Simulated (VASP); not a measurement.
# W4Se9 in VASP: a series of runs

W4Se9 is run at these levels: PBE+D3(BJ); tasks: single point.

All numbers are computed with VASP 6.6.1; they aren't measurements. Logs are shortened: lines on timing, memory, paths and dates and some standing lists are left out, and cuts for length are marked.

## Step 1: The cell of the first run

The cell holds a slab with vacuum, 13 atoms: a = 6.640 Å, b = 6.640 Å, c = 16.150 Å, α = 90.00°, β = 90.00°, γ = 120.00°.

## Step 2: Single point, PBE+D3(BJ)

Contents of INCAR:

```
PREC = Accurate
ENCUT = 400
EDIFF = 1E-6
ISMEAR = -1
SIGMA = 0.05
LREAL = False
LASPH = True
NELM = 120
ALGO = Normal
ISIF = 2
LWAVE = False
LCHARG = False
GGA = PE
IVDW = 12
NBANDS = 67
GGA_COMPAT = False
NELMDL = -8
```

Contents of KPOINTS:

```
Automatic mesh
0
Gamma
  3 3 1
```

Contents of POSCAR:

```
W4Se9
1.0
    6.6400000000      0.0000000000      0.0000000000
   -3.3200000000      5.7504090000      0.0000000000
    0.0000000000      0.0000000000     16.1500000000
W Se
4 9
Direct
    0.0294786818      0.0206265972      0.1561799619
    0.0294489835      0.5073507429      0.1562464042
    0.5249555602      0.0118264827      0.1572424166
    0.5167103540      0.5075437915      0.1561929747
    0.3580099484      0.1789914114      0.2614560097
    0.3595067574      0.1774896542      0.0519963081
    0.3581418741      0.6776247959      0.2614477881
    0.3594600795      0.6805159021      0.0520544489
    0.8588235631      0.1786125612      0.2614753831
    0.8563051324      0.1774890630      0.0520299618
    0.8586066912      0.6786255337      0.2543574480
    0.8587225413      0.6785626102      0.0556215670
   -0.1438901668      0.6777475540      0.3936680281
```

Potentials or basis: VASP PAW PBE potentials, release 64 (W_sv, Se).

On the command line:

```bash
cat potpaw_PBE.64/W_sv/POTCAR potpaw_PBE.64/Se/POTCAR > POTCAR
mpirun -np 1 vasp_std > vasp.out
```

OUTCAR:

```text
PREC = Accurate
   ENCUT = 400
   EDIFF = 1E-6
   ISMEAR = -1
   LREAL = False
   LASPH = True
   NELM = 120
   ISIF = 2
   GGA = PE
   IVDW = 12
   NELMDL = -8
 IVDW          = 12

 ion  position               nearest neighbor table
   1  0.029  0.021  0.156-  11 2.53  10 2.54   6 2.54   5 2.54   9 2.54  12 2.55   2 3.23   4 3.23
                             3 3.32   3 3.32   4 3.41   2 3.41
   2  0.029  0.507  0.156-  11 2.53  10 2.54   8 2.54   7 2.54   9 2.54  12 2.55   1 3.23   4 3.23
                             3 3.32   3 3.32   4 3.41   1 3.41
   3  0.525  0.012  0.157-   6 2.55   8 2.55  10 2.55   9 2.55   5 2.55   7 2.55   4 3.32   1 3.32
                             2 3.32   2 3.32   1 3.32   4 3.32
   4  0.517  0.508  0.156-  11 2.53   6 2.54   8 2.54   5 2.54   7 2.54  12 2.55   1 3.23   2 3.23
                             3 3.32   3 3.32   2 3.41   1 3.41
   5  0.358  0.179  0.261-   4 2.54   1 2.54   3 2.55
   6  0.360  0.177  0.052-   1 2.54   4 2.54   3 2.55
   7  0.358  0.678  0.261-   2 2.54   4 2.54   3 2.55
   8  0.359  0.681  0.052-   2 2.54   4 2.54   3 2.55
   9  0.859  0.179  0.261-   2 2.54   1 2.54   3 2.55
  10  0.856  0.177  0.052-   2 2.54   1 2.54   3 2.55
  11  0.859  0.679  0.254-  13 2.25   4 2.53   2 2.53   1 2.53
  12  0.859  0.679  0.056-   4 2.55   1 2.55   2 2.55
  13  0.856  0.678  0.394-  11 2.25

  LATTYP: Found a hexagonal cell.
 ALAT       =     6.6400000000
 C/A-ratio  =     2.4322289157

  Lattice vectors:

 A1 = (   6.6400000000,   0.0000000000,   0.0000000000)
 A2 = (  -3.3200000000,   5.7504090000,   0.0000000000)
 A3 = (   0.0000000000,   0.0000000000,  16.1500000000)

Analysis of symmetry for initial positions (statically):
=====================================================================
 Subroutine PRICEL returns:
 Original cell was already a primitive cell.

 Routine SETGRP: Setting up the symmetry group for a
 hexagonal supercell.

 Subroutine GETGRP returns: Found  1 space group operations
 (whereof  1 operations were pure point group operations)
 out of a pool of 24 trial point group operations.

The static configuration has the point symmetry C_1 .

Analysis of symmetry for dynamics (positions and initial velocities):
=====================================================================
 Subroutine PRICEL returns:
 Original cell was already a primitive cell.

 Routine SETGRP: Setting up the symmetry group for a
 hexagonal supercell.

 Subroutine GETGRP returns: Found  1 space group operations
 (whereof  1 operations were pure point group operations)
 out of a pool of 24 trial point group operations.

The dynamic configuration has the point symmetry C_1 .

 Subroutine INISYM returns: Found  1 space group operations
 (whereof  1 operations are pure point group operations),
 and found     1 'primitive' translations

----------------------------------------------------------------------------------------

                                     Primitive cell

  volume of cell :     616.6509

  direct lattice vectors                    reciprocal lattice vectors
     6.640000000  0.000000000  0.000000000     0.150602410  0.086950337  0.000000000
    -3.320000000  5.750409000  0.000000000     0.000000000  0.173900674  0.000000000
     0.000000000  0.000000000 16.150000000     0.000000000  0.000000000  0.061919505

  length of vectors
     6.640000000  6.640000276 16.150000000     0.173900681  0.173900674  0.061919505

  position of ions in fractional coordinates (direct lattice)
     0.029478682  0.020626597  0.156179962
     0.029448983  0.507350743  0.156246404
     0.524955560  0.011826483  0.157242417
     0.516710354  0.507543791  0.156192975
     0.358009948  0.178991411  0.261456010
     0.359506757  0.177489654  0.051996308
     0.358141874  0.677624796  0.261447788
     0.359460080  0.680515902  0.052054449
     0.858823563  0.178612561  0.261475383
     0.856305132  0.177489063  0.052029962
     0.858606691  0.678625534  0.254357448
     0.858722541  0.678562610  0.055621567
     0.856109833  0.677747554  0.393668028

  ion indices of the primitive-cell ions
   primitive index   ion index
                 1           1
                 2           2
                 3           3
                 4           4
                 5           5
                 6           6
                 7           7
                 8           8
                 9           9
                10          10
                11          11
                12          12
                13          13

----------------------------------------------------------------------------------------

 KPOINTS: Automatic mesh

Automatic generation of k-mesh.
 Grid dimensions read from file:
 generate k-points for:    3    3    1

 Generating k-lattice:

  Cartesian coordinates                     Fractional coordinates (reciprocal lattice)
     0.050200803  0.028983446  0.000000000     0.333333333  0.000000000  0.000000000
     0.000000000  0.057966891  0.000000000     0.000000000  0.333333333  0.000000000
     0.000000000  0.000000000  0.061919505     0.000000000  0.000000000  1.000000000

  Length of vectors
     0.057966894  0.057966891  0.061919505

  Shift w.r.t. Gamma in fractional coordinates (k-lattice)
     0.000000000  0.000000000  0.000000000

 Subroutine IBZKPT returns following result:
 ===========================================

 Found      5 irreducible k-points:

 Following reciprocal coordinates:
            Coordinates               Weight
  0.000000  0.000000  0.000000      1.000000
  0.333333  0.000000  0.000000      2.000000
  0.000000  0.333333  0.000000      2.000000
 -0.333333  0.333333  0.000000      2.000000
  0.333333  0.333333  0.000000      2.000000
   k-points           NKPTS =      5   k-points in BZ     NKDIM =      5   number of bands    NBANDS=     67
   number of dos      NEDOS =    301   number of ions     NIONS =     13
   total plane-waves  NPLWV = 248832
   dimension x,y,z NGX =    48 NGY =   48 NGZ =  108
   dimension x,y,z NGXF=    96 NGYF=   96 NGZF=  216
   ions per type =               4   9
   NGX,Y,Z   is equivalent  to a cutoff of  12.02, 12.02, 11.12 a.u.
   NGXF,Y,Z  is equivalent  to a cutoff of  24.04, 24.04, 22.23 a.u.
 SYSTEM =  unknown system
   PREC   = accura    normal or accurate (medium, high low for compatibility)
   ISTART =      0    job   : 0-new  1-cont  2-samecut
   ICHARG =      2    charge: 1-file 2-atom 10-const
   ISPIN  =      1    spin polarized calculation?
   LNONCOLLINEAR =      F non collinear calculations
   LSORBIT =      F    spin-orbit coupling
   LASPH  =      T    aspherical Exc in radial PAW
   ENCUT  =  400.0 eV  29.40 Ry    5.42 a.u.  10.83 10.83 26.34*2*pi/ulx,y,z
   NELM   =    120;   NELMIN=  2; NELMDL= -8     # of ELM steps
   EDIFF  = 0.1E-05   stopping-criterion for ELM
   LREAL  =      F    real-space projection
   EDIFFG = 0.1E-04   stopping-criterion for IOM
   NSW    =      0    number of steps for IOM
   IBRION =     -1    ionic relax: 0-MD 1-quasi-New 2-CG
   NFREE  =      0    steps in history (QN), initial steepest desc. (CG)
   ISIF   =      2    stress and relaxation
   ISYM   =      2    0-nonsym 1-usesym 2-fastsym
   POTIM  = 0.5000    time-step for ionic-motion
   TEBEG  =    0.0;   TEEND  =   0.0 temperature during run
   PSTRESS=    0.0 pullay stress
   NELECT =     110.0000    total number of electrons
   NUPDOWN=      -1.0000    fix difference up-down
   EMIN   =  10.00;   EMAX   =-10.00  energy-range for DOS
   EFERMI =   0.00;   METHOD = LEGACY
   ISMEAR =    -1;   SIGMA  =   0.05  broadening in eV -4-tet -1-fermi 0-gaus
   EFERMI_NEDOS =   21; number of points for ismear=-14 and -15
   IALGO  =     38    algorithm
   IMIX   =      4    mixing-type and parameters
     AMIX     =   0.40;   BMIX     =  1.00
     AMIX_MAG =   1.60;   BMIX_MAG =  1.00
  volume/ion in A,a.u.               =      47.43       320.11
  Fermi-wavevector in a.u.,A,eV,Ry     =   0.921565  1.741505 11.555182  0.849282
  Thomas-Fermi vector in A             =   2.046995
   LORBIT       =      0    0 simple, 1 ext, 2 COOP (PROOUT), +10 PAW based schemes
   GGA     = PE    functional components
   LHFCALC =     F    Hartree Fock is set to
   AEXX    =    0.0000 exact exchange contribution
   IVDW    =    12    specifies the selected vdW correction
   LEPSILON=     F    determine dielectric tensor
   LRPA    =     F    only Hartree local field effects (RPA)
 non-spin polarized calculation
  energy-cutoff  :      400.00
  volume of cell :      616.65
 maximum number of plane-waves:     11229
 NGX is ok and might be reduce to    48
   NGX = 21   NGY = 21   NGZ = 53

 number of electron     109.9999993 magnetization

 Free energy of the ion-electron system (eV)
  ---------------------------------------------------
  ext. energy  EPLUGINS =         0.00000000
  ---------------------------------------------------
  free energy    TOTEN  =       -88.50344005 eV

  energy without entropy =      -88.50343528  energy(sigma->0) =      -88.50343767

 E-fermi :   0.0444     XC(G=0):  -5.3795

 val. band max:       -0.5538150447   @ k =   0.3333   0.3333   0.0000
 cond. band min:       0.6423567258   @ k =   0.3333   0.3333   0.0000
 fundamental gap:      1.1961717705
 Fermi energy:         0.0444421002

 k-point     1 :       0.0000    0.0000    0.0000
  band No.  band energies     occupation
      1     -74.8065      2.00000
      2     -74.7840      2.00000
      3     -74.7777      2.00000
      4     -74.7770      2.00000
      5     -39.1523      2.00000
      6     -39.1275      2.00000
[... 59 lines left out ...]
     66       2.3210      0.00000
     67       3.1068      0.00000
[... 278 lines left out ...]
     66       2.2460      0.00000
     67       2.2668      0.00000

------------------------ aborting loop because EDIFF is reached ----------------------------------------

 Edisp (eV)   -4.37583

 E8    (eV) :    -2.0547

  FORCE on cell =-STRESS in cart. coord.  units (eV):
  Direction    XX          YY          ZZ          XY          YZ          ZX
  --------------------------------------------------------------------------------------
  -------------------------------------------------------------------------------------
  Total      -2.96191    -2.96419     0.42112     0.00476     0.02612     0.05328
  in kB      -7.69561    -7.70152     1.09415     0.01236     0.06786     0.13843
  external pressure =       -4.77 kB  Pullay stress =        0.00 kB

 VOLUME and BASIS-vectors are now :
 -----------------------------------------------------------------------------
  energy-cutoff  :      400.00
  volume of cell :      616.65
      direct lattice vectors                 reciprocal lattice vectors
     6.640000000  0.000000000  0.000000000     0.150602410  0.086950337  0.000000000
    -3.320000000  5.750409000  0.000000000     0.000000000  0.173900674  0.000000000
     0.000000000  0.000000000 16.150000000     0.000000000  0.000000000  0.061919505

 POSITION                                       TOTAL-FORCE (eV/Angst)
 -----------------------------------------------------------------------------------
      0.12726      0.11861      2.52231        -0.001447     -0.005286      0.005813
     -1.48886      2.91747      2.52338        -0.004080      0.005150     -0.002966
      3.44644      0.06801      2.53947         0.006422     -0.004705     -0.004029
      1.74591      2.91858      2.52252        -0.017630     -0.002316     -0.011138
      1.78293      1.02927      4.22251         0.011115     -0.002976      0.041144
      1.79786      1.02064      0.83974        -0.004664      0.005399     -0.039530
      0.12835      3.89662      4.22238         0.001332      0.009509      0.041506
      0.12750      3.91324      0.84068         0.004650     -0.004508     -0.040250
      5.10959      1.02710      4.22283         0.004947      0.005044      0.040689
      5.09660      1.02063      0.84028         0.001658     -0.002137     -0.041789
      3.44811      3.90237      4.10787        -0.006568     -0.006176     -0.000940
      3.44909      3.90201      0.89829        -0.003803     -0.000551     -0.035665
      3.43445      3.89733      6.35774         0.008069      0.003552      0.047155
 -----------------------------------------------------------------------------------
    total drift:                               -0.000330     -0.000464     -0.001224

  FREE ENERGIE OF THE ION-ELECTRON SYSTEM (eV)
  ---------------------------------------------------
  free  energy   TOTEN  =       -92.8792677286 eV

  energy  without entropy=      -92.8792629656  energy(sigma->0) =      -92.87926535
```

Run time: 5.8 min. Hardware: 1 thread of Intel Xeon 8259CL, shared host; peak memory 0.6 GiB.

Results:

```yaml
Free_energy: -92.8793 eV
Largest_force: 0.048 eV/Å
Band_gap_on_the_k_mesh: 1.20 eV
Dispersion_energy_per_atom: -0.337 eV
```

Forces in eV/Å, atoms in the order of the input:
```
W   -0.001 -0.005  0.006
W   -0.004  0.005 -0.003
W    0.006 -0.005 -0.004
W   -0.018 -0.002 -0.011
Se   0.011 -0.003  0.041
Se  -0.005  0.005 -0.040
Se   0.001  0.010  0.042
Se   0.005 -0.005 -0.040
Se   0.005  0.005  0.041
Se   0.002 -0.002 -0.042
Se  -0.007 -0.006 -0.001
Se  -0.004 -0.001 -0.036
Se   0.008  0.004  0.047
```

Caveat: there is no dipole correction, which matters where the two faces differ; spin-orbit coupling is left out, which moves the levels of the heavy elements.

## Step 3: Single point, PBE+D3(BJ)

INCAR: that of step 2 with these lines changed.

```diff
@@ -11,5 +11,7 @@
 LWAVE = False
-LCHARG = False
+LCHARG = True
 GGA = PE
 IVDW = 12
+LELF = True
+LVHAR = True
 NBANDS = 67
```

KPOINTS is that of step 2.

Contents of POSCAR:

```
W4Se9
1.0
    6.6400000000      0.0000000000      0.0000000000
   -3.3200000000      5.7504090000      0.0000000000
    0.0000000000      0.0000000000     16.1500000000
W Se
4 9
Direct
    0.0294786279      0.0206265328      0.1561799381
    0.0294489918      0.5073506945      0.1562463777
    0.5249555508      0.0118264631      0.1572424149
    0.5167102658      0.5075437243      0.1561929412
    0.3580100283      0.1789914422      0.2614560372
    0.3595067156      0.1774896360      0.0519962848
    0.3581419399      0.6776248437      0.2614478019
    0.3594600796      0.6805159424      0.0520544272
    0.8588235756      0.1786125126      0.2614753560
    0.8563050993      0.1774891143      0.0520299690
    0.8586067100      0.6786254682      0.2543574613
    0.8587226101      0.6785626901      0.0556215480
   -0.1438901972      0.6777476176      0.3936680495
```

Potentials or basis: VASP PAW PBE potentials, release 64 (W_sv, Se).

On the command line:

```bash
cat potpaw_PBE.64/W_sv/POTCAR potpaw_PBE.64/Se/POTCAR > POTCAR
mpirun -np 1 vasp_std > vasp.out
```

It took 5.6 min on 1 thread of Intel Xeon 8259CL, shared host; peak memory 0.6 GiB.

It converged, with:

```
Free energy                : -92.8793 eV
Largest force              : 0.048 eV/Å
Band gap on the k mesh     : 1.20 eV
Dispersion energy per atom : -0.337 eV
```

Forces in eV/Å, atoms in the order of the input:
```
W   -0.001 -0.005  0.006
W   -0.004  0.005 -0.003
W    0.006 -0.005 -0.004
W   -0.018 -0.002 -0.011
Se   0.011 -0.003  0.041
Se  -0.005  0.005 -0.040
Se   0.001  0.010  0.041
Se   0.005 -0.005 -0.040
Se   0.005  0.005  0.041
Se   0.002 -0.002 -0.042
Se  -0.007 -0.006 -0.001
Se  -0.004 -0.001 -0.036
Se   0.008  0.004  0.047
```

Levels at points of the mesh, in eV from the valence-band top:
```csv
k point,band 52,band 53,band 54,band 55,band 56,band 57,band 58,band 59
"(0.00, 0.00, 0.00)",-1.02,-0.56,-0.22,-0.22,2.08,2.16,2.18,2.18
```

Caveat: there is no dipole correction, which matters where the two faces differ; spin-orbit coupling is left out, which moves the levels of the heavy elements.
